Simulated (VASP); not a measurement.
# MnS (I-4m2) in VASP: single point with PBEsol

Aim: the single point of MnS with PBEsol.

Program: VASP 6.6.1. These are calculated values, not measurements. Logs are shortened: lines on timing, memory, paths and dates and some standing lists are left out, and cuts for length are marked.

## Step 1: The cell of the first run

The structure is tetragonal, space group I-4m2 (No. 119). The conventional cell has a = 3.960 Å, b = 3.960 Å, c = 6.020 Å, α = 90.00°, β = 90.00°, γ = 90.00°. Mn (site symmetry -4m2) has 4 S at 2.49 Å within 3.3 Å. Within 3.3 Å of S (site symmetry -4m2) lie 4 Mn at 2.49 Å.

## Step 2: Single point, PBEsol, collinear spin, ferromagnetic start (strain +0.0750 x Voigt [0, 1, 0, 0, 0, 0])

INCAR

```
SYSTEM = MnS
PREC = Accurate
ENCUT = 520
EDIFF = 1E-6
ISMEAR = 0
SIGMA = 0.15
LREAL = .False.
LASPH = .True.
NELM = 150
ALGO = Normal
ISIF = 2
LWAVE = .False.
LCHARG = .True.
ISPIN = 2
MAGMOM = 4.52 0.12
LORBIT = 11
LMAXMIX = 4
GGA = PS
LELF = .True.
LVHAR = .True.
NBANDS = 20
```

KPOINTS

```
regular mesh
0
Gamma
  14 14 14
  0 0 0
```

POSCAR

```
MnS
1.0
    0.0000000000      3.0100000000      2.8000000000
    2.8000000000      0.0000000000      2.8000000000
    2.8000000000      3.0100000000      0.0000000000
Mn S
1 1
Direct
    0.0000000000      0.0000000000      0.0000000000
    0.7500000000      0.7500000000      0.7500000000
```

Potentials or basis: VASP PAW PBE potentials, release 64 (Mn_pv, S).

Started as:

```bash
$ cat potpaw_PBE.64/Mn_pv/POTCAR potpaw_PBE.64/S/POTCAR > POTCAR
$ mpirun -np 1 vasp_std > vasp.out
```

OUTCAR:

```text
SYSTEM = MnS
   PREC = Accurate
   ENCUT = 520
   EDIFF = 1E-6
   ISMEAR = 0
   LREAL = .False.
   LASPH = .True.
   NELM = 150
   ISIF = 2
   ISPIN = 2
   LORBIT = 11
   GGA = PS

 ion  position               nearest neighbor table
   1  0.000  0.000  0.000-   2 2.49   2 2.49   2 2.49   2 2.49
   2  0.750  0.750  0.750-   1 2.49   1 2.49   1 2.49   1 2.49

  LATTYP: Found a body centered tetragonal cell.
 ALAT       =     3.9597979746
 C/A-ratio  =     1.5202795796

  Lattice vectors:

 A1 = (   0.0000000000,  -3.0100000000,   2.8000000000)
 A2 = (   0.0000000000,  -3.0100000000,  -2.8000000000)
 A3 = (   2.8000000000,   3.0100000000,   0.0000000000)

Analysis of symmetry for initial positions (statically):
=====================================================================
 Subroutine PRICEL returns:
 Original cell was already a primitive cell.

 Routine SETGRP: Setting up the symmetry group for a
 body centered tetragonal supercell.

 Subroutine GETGRP returns: Found  8 space group operations
 (whereof  8 operations were pure point group operations)
 out of a pool of 16 trial point group operations.

The static configuration has the point symmetry D_2d.

Analysis of symmetry for dynamics (positions and initial velocities):
=====================================================================
 Subroutine PRICEL returns:
 Original cell was already a primitive cell.

 Routine SETGRP: Setting up the symmetry group for a
 body centered tetragonal supercell.

 Subroutine GETGRP returns: Found  8 space group operations
 (whereof  8 operations were pure point group operations)
 out of a pool of 16 trial point group operations.

The dynamic configuration has the point symmetry D_2d.

Analysis of structural, dynamic, and magnetic symmetry:
=====================================================================
 Subroutine PRICEL returns:
 Original cell was already a primitive cell.

 Routine SETGRP: Setting up the symmetry group for a
 body centered tetragonal supercell.

 Subroutine GETGRP returns: Found  8 space group operations
 (whereof  8 operations were pure point group operations)
 out of a pool of 16 trial point group operations.

The overall configuration has the point symmetry D_2d.

 Subroutine INISYM returns: Found  8 space group operations
 (whereof  8 operations are pure point group operations),
 and found     1 'primitive' translations

----------------------------------------------------------------------------------------

                                     Primitive cell

  volume of cell :      47.1968

  direct lattice vectors                    reciprocal lattice vectors
     0.000000000  3.010000000  2.800000000    -0.178571429  0.166112957  0.178571429
     2.800000000  0.000000000  2.800000000     0.178571429 -0.166112957  0.178571429
     2.800000000  3.010000000  0.000000000     0.178571429  0.166112957 -0.178571429

  length of vectors
     4.110973121  3.959797975  4.110973121     0.302273096  0.302273096  0.302273096

  position of ions in fractional coordinates (direct lattice)
     0.000000000  0.000000000  0.000000000
     0.750000000  0.750000000  0.750000000

  ion indices of the primitive-cell ions
   primitive index   ion index
                 1           1
                 2           2

----------------------------------------------------------------------------------------

 KPOINTS: regular mesh

Automatic generation of k-mesh.
 Grid dimensions read from file:
 generate k-points for:   14   14   14

 Generating k-lattice:

  Cartesian coordinates                     Fractional coordinates (reciprocal lattice)
    -0.012755102  0.011865211  0.012755102     0.071428571  0.000000000  0.000000000
     0.012755102 -0.011865211  0.012755102     0.000000000  0.071428571  0.000000000
     0.012755102  0.011865211 -0.012755102     0.000000000  0.000000000  0.071428571

  Length of vectors
     0.021590935  0.021590935  0.021590935

  Shift w.r.t. Gamma in fractional coordinates (k-lattice)
     0.000000000  0.000000000  0.000000000

 Subroutine IBZKPT returns following result:
 ===========================================

 Found    244 irreducible k-points:

 Following reciprocal coordinates:
            Coordinates               Weight
  0.000000  0.000000  0.000000      1.000000
  0.071429  0.000000  0.000000      8.000000
  0.142857  0.000000  0.000000      8.000000
  0.214286  0.000000  0.000000      8.000000
  0.285714  0.000000  0.000000      8.000000
  0.357143  0.000000  0.000000      8.000000
[... 16 lines left out ...]
  0.214286  0.142857  0.000000     16.000000
  0.285714  0.142857  0.000000     16.000000
 [... further k-points ...]
   k-points           NKPTS =    244   k-points in BZ     NKDIM =    244   number of bands    NBANDS=     20
   number of dos      NEDOS =    301   number of ions     NIONS =      2
   total plane-waves  NPLWV =  30720
   dimension x,y,z NGX =    32 NGY =   30 NGZ =   32
   dimension x,y,z NGXF=    64 NGYF=   60 NGZF=   64
   ions per type =               1   1
   NGX,Y,Z   is equivalent  to a cutoff of  12.94, 12.60, 12.94 a.u.
   NGXF,Y,Z  is equivalent  to a cutoff of  25.88, 25.19, 25.88 a.u.
 SYSTEM =  MnS
   PREC   = accura    normal or accurate (medium, high low for compatibility)
   ISTART =      0    job   : 0-new  1-cont  2-samecut
   ICHARG =      2    charge: 1-file 2-atom 10-const
   ISPIN  =      2    spin polarized calculation?
   LNONCOLLINEAR =      F non collinear calculations
   LSORBIT =      F    spin-orbit coupling
   LASPH  =      T    aspherical Exc in radial PAW
   ENCUT  =  520.0 eV  38.22 Ry    6.18 a.u.   7.64  7.36  7.64*2*pi/ulx,y,z
   NELM   =    150;   NELMIN=  2; NELMDL= -5     # of ELM steps
   EDIFF  = 0.1E-05   stopping-criterion for ELM
   LREAL  =      F    real-space projection
   EDIFFG = 0.1E-04   stopping-criterion for IOM
   NSW    =      0    number of steps for IOM
   IBRION =     -1    ionic relax: 0-MD 1-quasi-New 2-CG
   NFREE  =      0    steps in history (QN), initial steepest desc. (CG)
   ISIF   =      2    stress and relaxation
   ISYM   =      2    0-nonsym 1-usesym 2-fastsym
   POTIM  = 0.5000    time-step for ionic-motion
   TEBEG  =    0.0;   TEEND  =   0.0 temperature during run
   PSTRESS=    0.0 pullay stress
   NELECT =      19.0000    total number of electrons
   NUPDOWN=      -1.0000    fix difference up-down
   EMIN   =  10.00;   EMAX   =-10.00  energy-range for DOS
   EFERMI =   0.00;   METHOD = LEGACY
   ISMEAR =     0;   SIGMA  =   0.15  broadening in eV -4-tet -1-fermi 0-gaus
   EFERMI_NEDOS =   21; number of points for ismear=-14 and -15
   IALGO  =     38    algorithm
   IMIX   =      4    mixing-type and parameters
     AMIX     =   0.40;   BMIX     =  1.00
     AMIX_MAG =   1.60;   BMIX_MAG =  1.00
  volume/ion in A,a.u.               =      23.60       159.25
  Fermi-wavevector in a.u.,A,eV,Ry     =   1.208802  2.284305 19.880865  1.461202
  Thomas-Fermi vector in A             =   2.344399
   LORBIT       =     11    0 simple, 1 ext, 2 COOP (PROOUT), +10 PAW based schemes
   GGA     = PS    functional components
   LHFCALC =     F    Hartree Fock is set to
   AEXX    =    0.0000 exact exchange contribution
   IVDW    =     0    specifies the selected vdW correction
   LEPSILON=     F    determine dielectric tensor
   LRPA    =     F    only Hartree local field effects (RPA)
 spin polarized calculation
 Gauss-broadening in eV      SIGMA  =   0.15
  energy-cutoff  :      520.00
  volume of cell :       47.20
 maximum number of plane-waves:      1307
   NGX = 15   NGY = 15   NGZ = 15

 number of electron      19.0000008 magnetization       4.9838572

 Free energy of the ion-electron system (eV)
  ---------------------------------------------------
  ext. energy  EPLUGINS =         0.00000000
  ---------------------------------------------------
  free energy    TOTEN  =       -14.67217850 eV

  energy without entropy =      -14.66952941  energy(sigma->0) =      -14.67085396

 E-fermi :   3.7862     XC(G=0):  -9.1886

 val. band max:        3.7451348224   @ k =   0.0714   0.0714   0.0000
 cond. band min:       3.8044390955   @ k =  -0.0714   0.0000   0.0714
 fundamental gap:      0.0593042731
 Fermi energy:         3.7861561926

 spin component 1

 k-point     1 :       0.0000    0.0000    0.0000
  band No.  band energies     occupation
      1     -46.9033      1.00000
      2     -46.9033      1.00000
      3     -46.8704      1.00000
      4      -9.7342      1.00000
      5      -0.9489      1.00000
      6      -0.8426      1.00000
[... 12 lines left out ...]
     19      14.9916      0.00000
     20      15.0881      0.00000
[... 507 lines left out ...]
 k-point    24 :       0.2857    0.1429    0.0000
  band No.  band energies     occupation
      1     -46.9045      1.00000
      2     -46.9037      1.00000
      3     -46.8708      1.00000
      4      -9.3850      1.00000
      5      -1.3388      1.00000
      6      -0.8216      1.00000
[... 12 lines left out ...]
     19      15.7296      0.00000
     20      17.7560      0.00000

 [... further k-points ...]

 spin component 2

 k-point     1 :       0.0000    0.0000    0.0000
  band No.  band energies     occupation
      1     -42.2873      1.00000
      2     -42.2873      1.00000
      3     -42.2631      1.00000
      4      -9.4259      1.00000
      5       0.6578      1.00000
      6       0.8097      1.00000
[... 12 lines left out ...]
     19      16.0587      0.00000
     20      16.0745      0.00000
[... 507 lines left out ...]
 k-point    24 :       0.2857    0.1429    0.0000
  band No.  band energies     occupation
      1     -42.2890      1.00000
      2     -42.2878      1.00000
      3     -42.2636      1.00000
      4      -9.1005      1.00000
      5      -0.2490      1.00000
      6       0.6093      1.00000
[... 12 lines left out ...]
     19      16.6502      0.00000
     20      18.7229      0.00000

 [... further k-points ...]

------------------------ aborting loop because EDIFF is reached ----------------------------------------

  FORCE on cell =-STRESS in cart. coord.  units (eV):
  Direction    XX          YY          ZZ          XY          YZ          ZX
  --------------------------------------------------------------------------------------
  -------------------------------------------------------------------------------------
  Total       -1.3564382     -1.9259132     -1.3564382      0.0000000      0.0000000      0.0000000
  in kB      -46.0466499    -65.3784674    -46.0466499      0.0000000      0.0000000      0.0000000
  external PRESSURE =     -52.4905891 kB  Pullay stress =       0.0000000 kB

 VOLUME and BASIS-vectors are now :
 -----------------------------------------------------------------------------
  energy-cutoff  :      520.00
  volume of cell :       47.20
      direct lattice vectors                 reciprocal lattice vectors
     0.000000000  3.010000000  2.800000000    -0.178571429  0.166112957  0.178571429
     2.800000000  0.000000000  2.800000000     0.178571429 -0.166112957  0.178571429
     2.800000000  3.010000000  0.000000000     0.178571429  0.166112957 -0.178571429

 POSITION                                       TOTAL-FORCE (eV/Angst)
 -----------------------------------------------------------------------------------
      0.00000      0.00000      0.00000         0.000000     -0.000000      0.000000
      4.20000      4.51500      4.20000        -0.000000      0.000000     -0.000000
 -----------------------------------------------------------------------------------
    total drift:                                0.000001      0.000007      0.000001

  FREE ENERGIE OF THE ION-ELECTRON SYSTEM (eV)
  ---------------------------------------------------
  free  energy   TOTEN  =       -14.6721785022 eV

  energy  without entropy=      -14.6695294130  energy(sigma->0) =      -14.67085396

 total charge

# of ion       s       p       d       tot
------------------------------------------
    1        0.250   6.187   4.877  11.313
    2        1.310   2.397   0.000   3.707
--------------------------------------------------
tot          1.559   8.584   4.877  15.021

 magnetization (x)

# of ion       s       p       d       tot
------------------------------------------
    1        0.049   0.059   4.278   4.386
    2        0.011   0.071   0.000   0.082
--------------------------------------------------
tot          0.059   0.130   4.278   4.468
```

It took 4.1 min on 1 thread of Intel Xeon (Emerald Rapids), shared host; peak memory 0.46 GiB.

Results:

```
Free energy                                           : -14.6722 eV
Pressure                                              : -5.2 GPa
Band gap on the k mesh                                : zero (filled and empty bands overlap)
Net moment                                            : 4.98 μB per cell
Site moments                                          : Mn +4.39; S +0.08 μB
Valence electrons inside the program's atomic spheres : Mn 11.31; S 3.71
```

Stress tensor (GPa, compression positive):
```
-4.60  0.00  0.00
 0.00 -6.54  0.00
 0.00  0.00 -4.60
```

Levels at points of the mesh, in eV from the Fermi level:
Spin up:
```tsv
k point	band 9	band 10	band 11	band 12	band 13	band 14	band 15	band 16
(0.00, 0.00, 0.00)	-3.18	-0.13	0.08	0.08	0.57	5.65	5.69	5.69
(0.50, 0.00, 0.00)	-3.11	-2.94	-0.99	-0.80	2.54	5.84	6.37	6.43
(0.50, 0.50, 0.00)	-3.06	-2.67	-2.33	-2.08	2.45	3.87	8.70	9.43
(0.50, 0.00, 0.50)	-3.04	-2.87	-2.10	-2.10	2.75	4.45	7.88	10.18
```
Spin down:
```
           k point  band 5  band 6  band 7  band 8  band 9  band 10
(0.00, 0.00, 0.00)   -3.13   -2.98   -2.98    0.75    0.95     1.64
(0.50, 0.00, 0.00)   -4.82   -3.14   -2.82    0.88    0.96     1.05
(0.50, 0.50, 0.00)   -4.66   -3.24   -3.17    0.20    0.85     1.29
(0.50, 0.00, 0.50)   -4.89   -2.90   -2.90    0.07    0.80     1.24
```

Caveat: the cell differs from its parent crystal (strain +0.0750 x Voigt [0, 1, 0, 0, 0, 0]); the cell stands under tension; the PAW data sets were made with another functional, which shifts forces and pressure a little; a cell with one magnetic atom can't hold antiferromagnetic order, which such compounds often take; semilocal functionals often make such compounds metallic where correlation or magnetic order opens a gap, which also shifts bond lengths.

The gap in the log of VASP goes by the Fermi energy; the results here count the filled bands.